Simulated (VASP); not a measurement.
## Y4N3: relaxation of cell and atoms with PBE

Y4N3:

```
CELL_PARAMETERS angstrom
5.25473 0.00000 0.00000
-2.62736 4.55073 0.00000
0.00000 0.00000 5.92220
ATOMIC_POSITIONS crystal
Y 0.33333 0.66667 0.17076
Y 0.66667 0.33333 0.17076
Y 0.33333 0.66667 0.70941
Y 0.66667 0.33333 0.70941
N 0.50000 0.00000 0.56082
N 0.00000 0.50000 0.56082
N 0.50000 0.50000 0.56082
```

The cell was generated, and may not be a known phase.

* Program: VASP 6.6.1
* Task: relaxation of cell and atoms
* Functional: PBE
* Potentials or basis: VASP PAW PBE potentials, release 64 (Y_sv, N)
* Cutoff: 600 eV
* k mesh: 4 × 4 × 3
* Occupations: gaussian, width 0.2 eV
* Spin: no spin polarisation
* Dipole correction: no
* Further INCAR settings: ALGO = Normal; EDIFF = 1e-07; IBRION = 2; EDIFFG = -0.08; NSW = 36; ISIF = 3

* Relaxed volume: 30.57 Å³/atom
* Relaxed cell: a = 6.078 Å, b = 6.078 Å, c = 6.690 Å, α = 90.00°, β = 90.00°, γ = 120.00°
* Space group after relaxing (to 0.1 Å): P6/mmm (No. 191)
* Energy gained by relaxing: 2628.1 meV/atom
* Ionic steps: 15
* Pressure after relaxing: 0.2 GPa
* Largest force after relaxing: 0.021 eV/Å
* Band gap on the k mesh: zero (an odd number of electrons rules out a gap without spin polarisation)

Forces in eV/Å, atoms in the order of the input:
```
Y    0.000  0.000  0.021
Y    0.000  0.000  0.021
Y    0.000  0.000 -0.012
Y    0.000  0.000 -0.012
N    0.000  0.000 -0.006
N    0.000  0.000 -0.006
N    0.000  0.000 -0.006
```

Stress tensor (GPa, compression positive):
```
0.16 0.00 0.00
0.00 0.16 0.00
0.00 0.00 0.38
```

The path:
```tsv
step	energy change (eV)	largest force (eV/Å)	pressure (GPa)	volume (Å³)
1	0.0000	14.1861	46.49	141.62
2	-1.4674	6.6289	-10.76	297.68
3	-4.9967	6.6532	-11.11	259.30
4	-7.7827	6.6786	-10.59	231.57
5	-11.3527	6.5387	-1.85	183.04
6	-16.1866	3.9054	-0.90	190.28
7	-16.6937	1.2664	2.14	192.89
8	-17.9012	1.0010	2.49	204.96
9	-17.9617	1.7653	2.58	208.36
10	-18.0242	2.0187	-4.57	225.90
11	-18.2871	1.1287	-1.59	217.67
12	-18.3926	0.1931	0.27	213.37
13	-18.3948	0.1986	0.02	213.88
14	-18.3965	0.0634	0.34	214.08
15	-18.3970	0.0210	0.23	214.01
```

Final structure:
```cif
data_structure
_symmetry_space_group_name_H-M 'P 1'
_symmetry_Int_Tables_number 1
_cell_length_a 6.0777
_cell_length_b 6.0777
_cell_length_c 6.6902
_cell_angle_alpha 90.000
_cell_angle_beta 90.000
_cell_angle_gamma 120.000
_cell_volume 214.01
loop_
_atom_site_label
_atom_site_type_symbol
_atom_site_fract_x
_atom_site_fract_y
_atom_site_fract_z
_atom_site_occupancy
Y1 Y 0.33333 0.66667 0.27993 1
Y2 Y 0.66667 0.33333 0.27993 1
Y3 Y 0.33333 0.66667 0.70367 1
Y4 Y 0.66667 0.33333 0.70367 1
N1 N 0.50000 0.00000 0.49187 1
N2 N 0.00000 0.50000 0.49187 1
N3 N 0.50000 0.50000 0.49187 1
```

Levels at points of the mesh, in eV from the Fermi level:
```csv
k point,band 26,band 27,band 28,band 29,band 30,band 31,band 32,band 33
"(0.00, 0.00, 0.00)",-2.10,-2.10,-1.88,-0.04,0.05,0.34,0.34,2.20
"(0.50, 0.00, 0.00)",-2.62,-2.22,-0.97,-0.46,-0.17,0.49,0.64,1.12
```

Run time: 36 min on 1 thread of Intel Xeon 8259CL, on a shared host, peak memory 0.29 GiB.

Caveat: the volume moved by over 15 % at a fixed basis, so the end points are rough; an odd number of electrons without spin polarisation forces a metal; a magnetic or distorted state may lie lower.
